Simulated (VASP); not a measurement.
# B3C (Pmmm) in VASP: single point with PBE

Aim: the single point of B3C with PBE.

All numbers are computed with VASP 6.6.1; they aren't measurements. Logs are shortened: lines on timing, memory, paths and dates and some standing lists are left out, and cuts for length are marked.

## (1) The cell of the first run

Symmetry: Pmmm, No. 47, orthorhombic system. The conventional cell has a = 2.207 Å, b = 3.004 Å, c = 4.614 Å, α = 90.00°, β = 90.00°, γ = 90.00°. Within 2.5 Å of B (site symmetry mmm) lie 4 C at 1.86 Å and 2 B at 2.21 Å. Within 2.0 Å of B (site symmetry m2m) lie 2 B at 1.49 to 1.51 Å. C (site symmetry mmm) has 8 B at 1.86 to 2.42 Å and 2 C at 2.21 Å within 2.5 Å.

The cell was generated, and may not be a known phase.

## (2) Single point, PBE

Input file INCAR:

```
SYSTEM = B3C
ALGO = Normal ; EDIFF = 1E-6
ENCUT = 600 ; GGA = PE
GGA_COMPAT = .False. ; ISIF = 2
ISMEAR = 0 ; LASPH = .True.
LCHARG = .False. ; LREAL = .False.
LWAVE = .False. ; NBANDS = 14
NELM = 120 ; PREC = Accurate
SIGMA = 0.2
```

Input file KPOINTS:

```
k-points
0
Gamma
  8 6 4
  0 0 0
```

Input file POSCAR:

```
B3C
1.0
    2.2069345190      0.0000000000      0.0000000000
    0.0000000000      3.0036353042      0.0000000000
    0.0000000000      0.0000000000      4.6142599294
B C
3 1
Direct
    0.0000000000      0.5000000000      0.0000000000
    0.5000000000      0.2485915037      0.5000000000
    0.5000000000      0.7514084963      0.5000000000
    0.5000000000      0.0000000000      0.0000000000
```

Potentials or basis: VASP PAW PBE potentials, release 64 (B, C).

Launch:

```
cat potpaw_PBE.64/B/POTCAR potpaw_PBE.64/C/POTCAR > POTCAR
mpirun -np 1 vasp_std > vasp.out
```

OUTCAR:

```text
SYSTEM = B3C
   EDIFF = 1E-6
   ENCUT = 600
   GGA = PE
   ISIF = 2
   ISMEAR = 0
   LASPH = .True.
   LREAL = .False.
   NELM = 120
   PREC = Accurate

 ion  position               nearest neighbor table
   1  0.000  0.500  0.000-   4 1.86   4 1.86   4 1.86   4 1.86
   2  0.500  0.249  0.500-   3 1.49   3 1.51
   3  0.500  0.751  0.500-   2 1.49   2 1.51
   4  0.500  0.000  0.000-   1 1.86   1 1.86   1 1.86   1 1.86

  LATTYP: Found a simple orthorhombic cell.
 ALAT       =     2.2069345190
 B/A-ratio  =     1.3609988327
 C/A-ratio  =     2.0908005605

  Lattice vectors:

 A1 = (   2.2069345190,   0.0000000000,   0.0000000000)
 A2 = (   0.0000000000,   3.0036353042,   0.0000000000)
 A3 = (   0.0000000000,   0.0000000000,   4.6142599294)

Analysis of symmetry for initial positions (statically):
=====================================================================
 Subroutine PRICEL returns:
 Original cell was already a primitive cell.

 Routine SETGRP: Setting up the symmetry group for a
 simple orthorhombic supercell.

 Subroutine GETGRP returns: Found  8 space group operations
 (whereof  8 operations were pure point group operations)
 out of a pool of  8 trial point group operations.

The static configuration has the point symmetry D_2h.

Analysis of symmetry for dynamics (positions and initial velocities):
=====================================================================
 Subroutine PRICEL returns:
 Original cell was already a primitive cell.

 Routine SETGRP: Setting up the symmetry group for a
 simple orthorhombic supercell.

 Subroutine GETGRP returns: Found  8 space group operations
 (whereof  8 operations were pure point group operations)
 out of a pool of  8 trial point group operations.

The dynamic configuration has the point symmetry D_2h.

 Subroutine INISYM returns: Found  8 space group operations
 (whereof  8 operations are pure point group operations),
 and found     1 'primitive' translations

----------------------------------------------------------------------------------------

                                     Primitive cell

  volume of cell :      30.5871

  direct lattice vectors                    reciprocal lattice vectors
     2.206934519  0.000000000  0.000000000     0.453117205  0.000000000  0.000000000
     0.000000000  3.003635304  0.000000000     0.000000000  0.332929900  0.000000000
     0.000000000  0.000000000  4.614259929     0.000000000  0.000000000  0.216719477

  length of vectors
     2.206934519  3.003635304  4.614259929     0.453117205  0.332929900  0.216719477

  position of ions in fractional coordinates (direct lattice)
     0.000000000  0.500000000  0.000000000
     0.500000000  0.248591504  0.500000000
     0.500000000  0.751408496  0.500000000
     0.500000000  0.000000000  0.000000000

  ion indices of the primitive-cell ions
   primitive index   ion index
                 1           1
                 2           2
                 3           3
                 4           4

----------------------------------------------------------------------------------------

 KPOINTS: k-points

Automatic generation of k-mesh.
 Grid dimensions read from file:
 generate k-points for:    8    6    4

 Generating k-lattice:

  Cartesian coordinates                     Fractional coordinates (reciprocal lattice)
     0.056639651  0.000000000  0.000000000     0.125000000  0.000000000  0.000000000
     0.000000000  0.055488317  0.000000000     0.000000000  0.166666667  0.000000000
     0.000000000  0.000000000  0.054179869     0.000000000  0.000000000  0.250000000

  Length of vectors
     0.056639651  0.055488317  0.054179869

  Shift w.r.t. Gamma in fractional coordinates (k-lattice)
     0.000000000  0.000000000  0.000000000

 Subroutine IBZKPT returns following result:
 ===========================================

 Found     60 irreducible k-points:

 Following reciprocal coordinates:
            Coordinates               Weight
  0.000000  0.000000  0.000000      1.000000
  0.125000  0.000000  0.000000      2.000000
  0.250000  0.000000  0.000000      2.000000
  0.375000  0.000000  0.000000      2.000000
  0.500000  0.000000  0.000000      1.000000
  0.000000  0.166667  0.000000      2.000000
[... 16 lines left out ...]
  0.250000  0.000000  0.250000      4.000000
  0.375000  0.000000  0.250000      4.000000
 [... further k-points ...]
   k-points           NKPTS =     60   k-points in BZ     NKDIM =     60   number of bands    NBANDS=     14
   number of dos      NEDOS =    301   number of ions     NIONS =      4
   total plane-waves  NPLWV =  17280
   dimension x,y,z NGX =    18 NGY =   24 NGZ =   40
   dimension x,y,z NGXF=    36 NGYF=   48 NGZF=   80
   ions per type =               3   1
   NGX,Y,Z   is equivalent  to a cutoff of  13.56, 13.28, 14.41 a.u.
   NGXF,Y,Z  is equivalent  to a cutoff of  27.12, 26.57, 28.82 a.u.
 SYSTEM =  B3C
   PREC   = accura    normal or accurate (medium, high low for compatibility)
   ISTART =      0    job   : 0-new  1-cont  2-samecut
   ICHARG =      2    charge: 1-file 2-atom 10-const
   ISPIN  =      1    spin polarized calculation?
   LNONCOLLINEAR =      F non collinear calculations
   LSORBIT =      F    spin-orbit coupling
   LASPH  =      T    aspherical Exc in radial PAW
   ENCUT  =  600.0 eV  44.10 Ry    6.64 a.u.   4.41  6.00  9.22*2*pi/ulx,y,z
   NELM   =    120;   NELMIN=  2; NELMDL= -5     # of ELM steps
   EDIFF  = 0.1E-05   stopping-criterion for ELM
   LREAL  =      F    real-space projection
   EDIFFG = 0.1E-04   stopping-criterion for IOM
   NSW    =      0    number of steps for IOM
   IBRION =     -1    ionic relax: 0-MD 1-quasi-New 2-CG
   NFREE  =      0    steps in history (QN), initial steepest desc. (CG)
   ISIF   =      2    stress and relaxation
   ISYM   =      2    0-nonsym 1-usesym 2-fastsym
   POTIM  = 0.5000    time-step for ionic-motion
   TEBEG  =    0.0;   TEEND  =   0.0 temperature during run
   PSTRESS=    0.0 pullay stress
   NELECT =      13.0000    total number of electrons
   NUPDOWN=      -1.0000    fix difference up-down
   EMIN   =  10.00;   EMAX   =-10.00  energy-range for DOS
   EFERMI =   0.00;   METHOD = LEGACY
   ISMEAR =     0;   SIGMA  =   0.20  broadening in eV -4-tet -1-fermi 0-gaus
   EFERMI_NEDOS =   21; number of points for ismear=-14 and -15
   IALGO  =     38    algorithm
   IMIX   =      4    mixing-type and parameters
     AMIX     =   0.40;   BMIX     =  1.00
     AMIX_MAG =   1.60;   BMIX_MAG =  1.00
  volume/ion in A,a.u.               =       7.65        51.60
  Fermi-wavevector in a.u.,A,eV,Ry     =   1.230863  2.325994 20.613149  1.515024
  Thomas-Fermi vector in A             =   2.365695
   LORBIT       =      0    0 simple, 1 ext, 2 COOP (PROOUT), +10 PAW based schemes
   GGA     = PE    functional components
   LHFCALC =     F    Hartree Fock is set to
   AEXX    =    0.0000 exact exchange contribution
   IVDW    =     0    specifies the selected vdW correction
   LEPSILON=     F    determine dielectric tensor
   LRPA    =     F    only Hartree local field effects (RPA)
 non-spin polarized calculation
 Gauss-broadening in eV      SIGMA  =   0.20
  energy-cutoff  :      600.00
  volume of cell :       30.59
 maximum number of plane-waves:      1046
 NGX is ok and might be reduce to    18

 number of electron      13.0000000 magnetization

 Free energy of the ion-electron system (eV)
  ---------------------------------------------------
  ext. energy  EPLUGINS =         0.00000000
  ---------------------------------------------------
  free energy    TOTEN  =       -22.32965349 eV

  energy without entropy =      -22.30778805  energy(sigma->0) =      -22.31872077

 E-fermi :   6.7567     XC(G=0): -11.7828

 val. band max:        6.7314301226   @ k =   0.2500   0.0000   0.5000
 cond. band min:       6.8359522917   @ k =   0.3750   0.1667   0.5000
 fundamental gap:      0.1045221691
 Fermi energy:         6.7567437428

 k-point     1 :       0.0000    0.0000    0.0000
  band No.  band energies     occupation
      1     -10.1787      2.00000
      2      -4.7877      2.00000
      3      -2.1102      2.00000
      4       0.7498      2.00000
      5       0.9690      2.00000
      6       8.1161      0.00000
      7       9.2164      0.00000
      8       9.3493      0.00000
      9      11.3745      0.00000
     10      11.9875      0.00000
     11      13.2876      0.00000
     12      13.8899      0.00000
     13      19.2582      0.00000
     14      20.7467      0.00000

 k-point     2 :       0.1250    0.0000    0.0000
  band No.  band energies     occupation
      1      -9.7956      2.00000
      2      -4.4406      2.00000
      3      -1.6849      2.00000
      4       1.1785      2.00000
      5       1.2548      2.00000
      6       7.2641      0.00033
      7       8.3551      0.00000
      8       9.4920      0.00000
      9      11.2464      0.00000
     10      11.3889      0.00000
     11      12.0978      0.00000
     12      14.2619      0.00000
     13      18.0530      0.00000
     14      19.4554      0.00000
[... 343 lines left out ...]
      1      -8.4485      2.00000
      2      -4.5701      2.00000
      3       1.4500      2.00000
      4       2.0841      2.00000
      5       2.4608      2.00000
      6       3.5226      2.00000
      7       6.9959      0.09076
      8       8.1743      0.00000
      9       8.9884      0.00000
     10      11.6017      0.00000
     11      11.9461      0.00000
     12      15.6724      0.00000
     13      16.0362      0.00000
     14      16.1597      0.00000

 k-point    24 :       0.3750    0.0000    0.2500
  band No.  band energies     occupation
      1      -6.6167      2.00000
      2      -2.7330      2.00000
      3      -0.2184      2.00000
      4       2.6313      2.00000
      5       3.0465      2.00000
      6       3.7926      2.00000
      7       4.4864      2.00000
      8       9.3111      0.00000
      9       9.4739      0.00000
     10      10.4316      0.00000
     11      11.5086      0.00000
     12      12.6993      0.00000
     13      13.8414      0.00000
     14      17.2720      0.00000

 [... further k-points ...]

------------------------ aborting loop because EDIFF is reached ----------------------------------------

  FORCE on cell =-STRESS in cart. coord.  units (eV):
  Direction    XX          YY          ZZ          XY          YZ          ZX
  --------------------------------------------------------------------------------------
  -------------------------------------------------------------------------------------
  Total       -0.0968063      0.0327776     -0.0645444     -0.0000000      0.0000000      0.0000000
  in kB       -5.0707907      1.7169149     -3.3808861     -0.0000000      0.0000000      0.0000000
  external PRESSURE =      -2.2449207 kB  Pullay stress =       0.0000000 kB

 VOLUME and BASIS-vectors are now :
 -----------------------------------------------------------------------------
  energy-cutoff  :      600.00
  volume of cell :       30.59
      direct lattice vectors                 reciprocal lattice vectors
     2.206934519  0.000000000  0.000000000     0.453117205  0.000000000  0.000000000
     0.000000000  3.003635304  0.000000000     0.000000000  0.332929900  0.000000000
     0.000000000  0.000000000  4.614259929     0.000000000  0.000000000  0.216719477

 POSITION                                       TOTAL-FORCE (eV/Angst)
 -----------------------------------------------------------------------------------
      0.00000      1.50182      0.00000        -0.000000      0.000000      0.000000
      1.10347      0.74668      2.30713         0.000000      0.041054      0.000000
      1.10347      2.25696      2.30713        -0.000000     -0.041054      0.000000
      1.10347      0.00000      0.00000        -0.000000      0.000000      0.000000
 -----------------------------------------------------------------------------------
    total drift:                                0.000000     -0.000000      0.000000

  FREE ENERGIE OF THE ION-ELECTRON SYSTEM (eV)
  ---------------------------------------------------
  free  energy   TOTEN  =       -22.3296534898 eV

  energy  without entropy=      -22.3077880533  energy(sigma->0) =      -22.31872077
```

Run time: 33 s. Hardware: 1 thread of Intel Xeon 8481C, shared host; peak memory 0.16 GiB.

What came out:

* Free energy: -22.3297 eV
* Pressure: -0.2 GPa
* Largest force: 0.041 eV/Å
* Band gap on the k mesh: zero (an odd number of electrons rules out a gap without spin polarisation)

Forces in eV/Å, atoms in the order of the input:
```
B    0.000  0.000  0.000
B    0.000  0.041  0.000
B    0.000 -0.041  0.000
C    0.000  0.000  0.000
```

Caveat: an odd number of electrons without spin polarisation forces a metal; a magnetic or distorted state may lie lower.

The gap in the log of VASP goes by the Fermi energy; the results here count the filled bands.